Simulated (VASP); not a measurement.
A run of VASP 6.6.1 is set up as follows.

INCAR

```
  PREC = Accurate
  ENCUT = 520
  EDIFF = 1E-6
  ISMEAR = 0
  SIGMA = 0.1
  LREAL = False
  LASPH = True
  NELM = 120
  ALGO = Normal
  ISIF = 2
  LWAVE = False
  LCHARG = False
  LDIPOL = True
  IDIPOL = 3
  DIPOL = 0.5 0.5 0.359
  GGA = PE
  IVDW = 12
  NBANDS = 16
  GGA_COMPAT = False
  NELMDL = -8
```

The input KPOINTS:

```
Automatic mesh
0
Gamma
  15 15 1
```

File POSCAR:

```
C
1.0
    2.4657189597      0.0000000000      0.0000000000
   -1.2328594799      2.1353752577      0.0000000000
    0.0000000000      0.0000000000     17.5000000000
C
4
Direct
    0.3333333333      0.6666666667      0.2571428571
    0.6666666667      0.3333333333      0.2571428571
    0.5000000000      1.3333333333      0.4605714286
    0.8333333333      1.0000000000      0.4605714286
```

Potentials or basis: VASP PAW PBE potentials, release 64 (C).

Launch:

```bash
$ cat potpaw_PBE.64/C/POTCAR > POTCAR
$ mpirun -np 1 vasp_std > vasp.out
```

**Question.** What does it give for the dispersion energy per atom?

**Answer.** -0.115 eV.

**Question.** Predict the largest force.

**Answer.** 0.020 eV/Å.

Forces on the atoms (eV/Å):
```
C   -0.001  0.002  0.012
C   -0.003  0.001  0.020
C    0.003 -0.001 -0.020
C    0.001 -0.002 -0.012
```

Time and hardware: the PBE+D3(BJ) single point behind this (4 atoms in its input) needed 3.2 min on one MPI rank of Intel Xeon (Emerald Rapids). The host was shared, so the time is rough.
